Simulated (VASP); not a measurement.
# Al in VASP: single point with PBEsol

Aim: the single point of Al with PBEsol.

Program: VASP 6.6.1. These are calculated values, not measurements. Logs are shortened: lines on timing, memory, paths and dates and some standing lists are left out, and cuts for length are marked.

## Step 1: The cell of the first run

The cell holds a slab with vacuum, 4 atoms: a = 2.898 Å, b = 2.898 Å, c = 27.884 Å, α = 90.00°, β = 90.00°, γ = 120.00°.

## Step 2: Single point, PBEsol

INCAR reads:

```
PREC = Accurate
ENCUT = 400
EDIFF = 1E-6
ISMEAR = 1
SIGMA = 0.1
LREAL = False
LASPH = True
NELM = 120
ALGO = Normal
ISIF = 2
LWAVE = False
LCHARG = True
LDIPOL = True
IDIPOL = 3
DIPOL = 0.5 0.5 0.657
GGA = PS
LELF = True
LVHAR = True
LVACPOTAV = True
NBANDS = 14
GGA_COMPAT = False
NELMDL = -8
```

KPOINTS reads:

```
regular mesh
0
Gamma
  15 15 1
```

POSCAR reads:

```
Al
1.0
    2.8980719764      0.0000000000      0.0000000000
   -1.4490359882      2.5098039536      0.0000000000
    0.0000000000      0.0000000000     27.8842551343
Al
4
Direct
    0.0000000000      1.0000000000      0.5371247673
    0.6666666667      0.3333333333      0.6164012125
    0.3333333333      0.6666666667      0.6968124693
    0.0000000000      1.0000000000      0.7781300979
```

Potentials or basis: VASP PAW PBE potentials, release 64 (Al).

Run with:

```
$ cat potpaw_PBE.64/Al/POTCAR > POTCAR
$ mpirun -np 1 vasp_std > vasp.out
```

OUTCAR:

```text
PREC = Accurate
   ENCUT = 400
   EDIFF = 1E-6
   ISMEAR = 1
   LREAL = False
   LASPH = True
   NELM = 120
   ISIF = 2
   GGA = PS
   NELMDL = -8

 ion  position               nearest neighbor table
   1  0.000  0.000  0.537-   2 2.77   2 2.77   2 2.77
   2  0.667  0.333  0.616-   1 2.77   1 2.77   1 2.77   3 2.80   3 2.80   3 2.80
   3  0.333  0.667  0.697-   2 2.80   2 2.80   2 2.80   4 2.82   4 2.82   4 2.82
   4  0.000  0.000  0.778-   3 2.82   3 2.82   3 2.82

  LATTYP: Found a hexagonal cell.
 ALAT       =     2.8980719764
 C/A-ratio  =     9.6216572126

  Lattice vectors:

 A1 = (   2.8980719764,   0.0000000000,   0.0000000000)
 A2 = (  -1.4490359882,   2.5098039536,   0.0000000000)
 A3 = (   0.0000000000,   0.0000000000,  27.8842551343)

Analysis of symmetry for initial positions (statically):
=====================================================================
 Subroutine PRICEL returns:
 Original cell was already a primitive cell.

 Routine SETGRP: Setting up the symmetry group for a
 hexagonal supercell.

 Subroutine GETGRP returns: Found  6 space group operations
 (whereof  6 operations were pure point group operations)
 out of a pool of 24 trial point group operations.

The static configuration has the point symmetry C_3v.

Analysis of symmetry for dynamics (positions and initial velocities):
=====================================================================
 Subroutine PRICEL returns:
 Original cell was already a primitive cell.

 Routine SETGRP: Setting up the symmetry group for a
 hexagonal supercell.

 Subroutine GETGRP returns: Found  6 space group operations
 (whereof  6 operations were pure point group operations)
 out of a pool of 24 trial point group operations.

The dynamic configuration has the point symmetry C_3v.

 Subroutine INISYM returns: Found  6 space group operations
 (whereof  6 operations are pure point group operations),
 and found     1 'primitive' translations

----------------------------------------------------------------------------------------

                                     Primitive cell

  volume of cell :     202.8187

  direct lattice vectors                    reciprocal lattice vectors
     2.898071976  0.000000000  0.000000000     0.345056992  0.199218747  0.000000000
    -1.449035988  2.509803954  0.000000000     0.000000000  0.398437495  0.000000000
     0.000000000  0.000000000 27.884255134     0.000000000  0.000000000  0.035862532

  length of vectors
     2.898071976  2.898071976 27.884255134     0.398437495  0.398437495  0.035862532

  position of ions in fractional coordinates (direct lattice)
     0.000000000  0.000000000  0.537124767
     0.666666667  0.333333333  0.616401213
     0.333333333  0.666666667  0.696812469
     0.000000000  0.000000000  0.778130098

  ion indices of the primitive-cell ions
   primitive index   ion index
                 1           1
                 2           2
                 3           3
                 4           4

----------------------------------------------------------------------------------------

 KPOINTS: regular mesh

Automatic generation of k-mesh.
 Grid dimensions read from file:
 generate k-points for:   15   15    1

 Generating k-lattice:

  Cartesian coordinates                     Fractional coordinates (reciprocal lattice)
     0.023003799  0.013281250  0.000000000     0.066666667  0.000000000  0.000000000
     0.000000000  0.026562500  0.000000000     0.000000000  0.066666667  0.000000000
     0.000000000  0.000000000  0.035862532     0.000000000  0.000000000  1.000000000

  Length of vectors
     0.026562500  0.026562500  0.035862532

  Shift w.r.t. Gamma in fractional coordinates (k-lattice)
     0.000000000  0.000000000  0.000000000

 Subroutine IBZKPT returns following result:
 ===========================================

 Found     27 irreducible k-points:

 Following reciprocal coordinates:
            Coordinates               Weight
  0.000000  0.000000  0.000000      1.000000
  0.066667  0.000000  0.000000      6.000000
  0.133333  0.000000  0.000000      6.000000
  0.200000  0.000000  0.000000      6.000000
  0.266667  0.000000  0.000000      6.000000
  0.333333  0.000000  0.000000      6.000000
[... 16 lines left out ...]
  0.333333  0.200000  0.000000     12.000000
  0.400000  0.200000  0.000000      6.000000
 [... further k-points ...]
   k-points           NKPTS =     27   k-points in BZ     NKDIM =     27   number of bands    NBANDS=     14
   number of dos      NEDOS =    301   number of ions     NIONS =      4
   total plane-waves  NPLWV =  76800
   dimension x,y,z NGX =    20 NGY =   20 NGZ =  192
   dimension x,y,z NGXF=    40 NGYF=   40 NGZF=  384
   ions per type =               4
   NGX,Y,Z   is equivalent  to a cutoff of  11.47, 11.47, 11.45 a.u.
   NGXF,Y,Z  is equivalent  to a cutoff of  22.95, 22.95, 22.89 a.u.
 SYSTEM =  unknown system
   PREC   = accura    normal or accurate (medium, high low for compatibility)
   ISTART =      0    job   : 0-new  1-cont  2-samecut
   ICHARG =      2    charge: 1-file 2-atom 10-const
   ISPIN  =      1    spin polarized calculation?
   LNONCOLLINEAR =      F non collinear calculations
   LSORBIT =      F    spin-orbit coupling
   LASPH  =      T    aspherical Exc in radial PAW
   ENCUT  =  400.0 eV  29.40 Ry    5.42 a.u.   4.73  4.73 45.47*2*pi/ulx,y,z
   NELM   =    120;   NELMIN=  2; NELMDL= -8     # of ELM steps
   EDIFF  = 0.1E-05   stopping-criterion for ELM
   LREAL  =      F    real-space projection
   EDIFFG = 0.1E-04   stopping-criterion for IOM
   NSW    =      0    number of steps for IOM
   IBRION =     -1    ionic relax: 0-MD 1-quasi-New 2-CG
   NFREE  =      0    steps in history (QN), initial steepest desc. (CG)
   ISIF   =      2    stress and relaxation
   ISYM   =      2    0-nonsym 1-usesym 2-fastsym
   POTIM  = 0.5000    time-step for ionic-motion
   TEBEG  =    0.0;   TEEND  =   0.0 temperature during run
   PSTRESS=    0.0 pullay stress
   NELECT =      12.0000    total number of electrons
   NUPDOWN=      -1.0000    fix difference up-down
   EMIN   =  10.00;   EMAX   =-10.00  energy-range for DOS
   EFERMI =   0.00;   METHOD = LEGACY
   ISMEAR =     1;   SIGMA  =   0.10  broadening in eV -4-tet -1-fermi 0-gaus
   EFERMI_NEDOS =   21; number of points for ismear=-14 and -15
   IALGO  =     38    algorithm
   IMIX   =      4    mixing-type and parameters
     AMIX     =   0.40;   BMIX     =  1.00
     AMIX_MAG =   1.60;   BMIX_MAG =  1.00
  volume/ion in A,a.u.               =      50.70       342.17
  Fermi-wavevector in a.u.,A,eV,Ry     =   0.637920  1.205493  5.536773  0.406941
  Thomas-Fermi vector in A             =   1.703087
   LORBIT       =      0    0 simple, 1 ext, 2 COOP (PROOUT), +10 PAW based schemes
   GGA     = PS    functional components
   LHFCALC =     F    Hartree Fock is set to
   AEXX    =    0.0000 exact exchange contribution
   IVDW    =     0    specifies the selected vdW correction
   LEPSILON=     F    determine dielectric tensor
   LRPA    =     F    only Hartree local field effects (RPA)
 non-spin polarized calculation
 Methfessel and Paxton  Order N= 1 SIGMA  =   0.10
  energy-cutoff  :      400.00
  volume of cell :      202.82
 maximum number of plane-waves:      3719
 NGX is ok and might be reduce to    20

 dipolmoment           0.000000      0.000000      0.000253 electrons x Angstroem

 number of electron      12.0000000 magnetization

 dipolmoment           0.000000      0.000000     -0.001117 electrons x Angstroem

 Free energy of the ion-electron system (eV)
  ---------------------------------------------------
  ext. energy  EPLUGINS =         0.00000000
  ---------------------------------------------------
  free energy    TOTEN  =       -15.41904774 eV

  energy without entropy =      -15.41629644  energy(sigma->0) =      -15.41813064

 E-fermi :  -0.0622     XC(G=0):  -3.9827

 val. band max:       -0.0798341518   @ k =   0.2667   0.2000   0.0000
 cond. band min:      -0.0227369285   @ k =   0.0667   0.0000   0.0000
 fundamental gap:      0.0570972233
 Fermi energy:        -0.0621736066

 k-point     1 :       0.0000    0.0000    0.0000
  band No.  band energies     occupation
      1     -10.9051      2.00000
      2      -9.7733      2.00000
      3      -7.9865      2.00000
      4      -5.5615      2.00000
      5      -3.1929      2.00000
      6      -0.1196      1.81632
      7       2.3931      0.00000
      8       3.6505      0.00000
      9       3.9227      0.00000
     10       4.6719      0.00000
     11       4.8135      0.00000
     12       6.3022      0.00000
     13       6.3488      0.00000
     14       8.3800      0.00000

 k-point     2 :       0.0667    0.0000    0.0000
  band No.  band energies     occupation
      1     -10.8010      2.00000
      2      -9.6699      2.00000
      3      -7.8839      2.00000
      4      -5.4591      2.00000
      5      -3.0955      2.00000
      6      -0.0227      0.38659
      7       2.4899      0.00000
      8       3.7531      0.00000
      9       4.0275      0.00000
     10       4.7724      0.00000
     11       4.9156      0.00000
     12       6.3981      0.00000
     13       6.4411      0.00000
     14       8.2454      0.00000
[... 343 lines left out ...]
      1      -5.8923      2.00000
      2      -4.7983      2.00000
      3      -3.1076      2.00000
      4      -2.9240      2.00000
      5      -1.8437      2.00000
      6      -0.6658      2.00000
      7      -0.1157      1.77814
      8       0.1058     -0.03891
      9       1.1929     -0.00000
     10       1.6896     -0.00000
     11       2.4480      0.00000
     12       3.0491      0.00000
     13       4.5163      0.00000
     14       4.8478      0.00000

 k-point    24 :       0.4000    0.2000    0.0000
  band No.  band energies     occupation
      1      -4.5201      2.00000
      2      -4.4699      2.00000
      3      -3.4423      2.00000
      4      -3.4212      2.00000
      5      -1.9262      2.00000
      6      -1.3435      2.00000
      7      -0.2020      2.06370
      8       0.3680     -0.00000
      9       1.0948     -0.00000
     10       1.4425     -0.00000
     11       2.7207      0.00000
     12       2.9818      0.00000
     13       3.2499      0.00000
     14       5.1275      0.00000

 [... further k-points ...]

------------------------ aborting loop because EDIFF is reached ----------------------------------------

  FORCE on cell =-STRESS in cart. coord.  units (eV):
  Direction    XX          YY          ZZ          XY          YZ          ZX
  --------------------------------------------------------------------------------------
  -------------------------------------------------------------------------------------
  Total       -1.7855058     -1.7855058      0.4840808     -0.0000000      0.0000000      0.0000000
  in kB      -14.1046992    -14.1046992      3.8240227     -0.0000000      0.0000000      0.0000000
  external PRESSURE =      -8.1284585 kB  Pullay stress =       0.0000000 kB

 VOLUME and BASIS-vectors are now :
 -----------------------------------------------------------------------------
  energy-cutoff  :      400.00
  volume of cell :      202.82
      direct lattice vectors                 reciprocal lattice vectors
     2.898071976  0.000000000  0.000000000     0.345056992  0.199218747  0.000000000
    -1.449035988  2.509803954  0.000000000     0.000000000  0.398437495  0.000000000
     0.000000000  0.000000000 27.884255134     0.000000000  0.000000000  0.035862532

 POSITION                                       TOTAL-FORCE (eV/Angst)
 -----------------------------------------------------------------------------------
      0.00000      0.00000     14.97732        -0.000000      0.000000     -0.213641
      1.44904      0.83660     17.18789         0.000000     -0.000000      0.222277
     -0.00000      1.67320     19.43010         0.000000     -0.000000     -0.026314
      0.00000      0.00000     21.69758        -0.000000      0.000000      0.017677
 -----------------------------------------------------------------------------------
    total drift:                               -0.000000      0.000000      0.000003

  FREE ENERGIE OF THE ION-ELECTRON SYSTEM (eV)
  ---------------------------------------------------
  free  energy   TOTEN  =       -15.4190477376 eV

  energy  without entropy=      -15.4162964413  energy(sigma->0) =      -15.41813064

 vacuum level on the upper side and lower side of the slab         3.912         3.940
```

Wall time 3.5 min (1 thread of Intel Xeon (Emerald Rapids), shared host); peak memory 0.26 GiB.

What came out:

* Free energy: -15.4190 eV
* Largest force: 0.222 eV/Å
* Band gap on the k mesh: zero (bands 6 and 7 overlap by 1.95 eV)

Forces on the atoms (eV/Å):
```
Al   0.000  0.000 -0.214
Al   0.000  0.000  0.222
Al   0.000  0.000 -0.026
Al   0.000  0.000  0.018
```

Levels at points of the mesh, in eV from the Fermi level:
```tsv
k point	band 3	band 4	band 5	band 6	band 7	band 8	band 9	band 10
(0.00, 0.00, 0.00)	-7.92	-5.50	-3.13	-0.06	2.46	3.71	3.98	4.73
```

Caveat: the PAW data sets were made with another functional, which shifts forces and pressure a little.

The gap in the log of VASP goes by the Fermi energy; the results here count the filled bands.